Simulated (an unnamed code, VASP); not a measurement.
# Two plane-wave programs on Cu3O2

```
Cu O
1.0
    -2.05365    2.05365    3.57285
     2.05365   -2.05365    3.57285
     2.05365    2.05365   -3.57285
Cu O
3 2
Cartesian
  2.0537 0.0000 1.7864
  0.0000 2.0537 1.7864
  0.0000 0.0000 0.0000
  2.0537 0.0000 0.0000
  0.0000 2.0537 0.0000
```

Alike in both runs: task single point; functional PBE; k mesh 14 × 14 × 14; occupations gaussian, width 0.15 eV; no spin polarisation.

|  | VASP | unnamed code |
| --- | --- | --- |
| version | VASP 6.6.1 | unnamed code |
| potentials or method | VASP PAW PBE potentials, release 64 (Cu, O) | scalar-relativistic, plane waves, PAW |
| plane-wave cutoff (eV) | 520 | 520 |
| valence electrons in the cell | 45 | 69 |

The unnamed code gave:

```
gap on the k mesh at the Fermi level (eV)                     : none
pressure (GPa)                                                : 4.7
traceless stress, the component that is largest in VASP (GPa) : 8.57
```

Which values does VASP return?

gap on the k mesh at the Fermi level (eV): none; pressure (GPa): 5.5; traceless stress, the component that is largest in VASP (GPa): 9.63.

A gap of «none» marks a metal or a gap that the smearing closes. VASP's potentials hold 45 valence electrons a cell and the unnamed code's 69, so a difference there can come from the potentials and not from the codes.

Run times:

- unnamed code: 15 s of wall time on 4 threads of an Arm Neoverse V2, started by `dft run input.yaml --threads 4 --pin off --max-ram 8192MiB --backend cpu --events-out ev --progress --plain --runs-dir out`.

Each run was timed once on a shared host, so it is rough. A run may also have computed things that aren't shown. The unnamed code was a development build. These times show the scale of the cost.
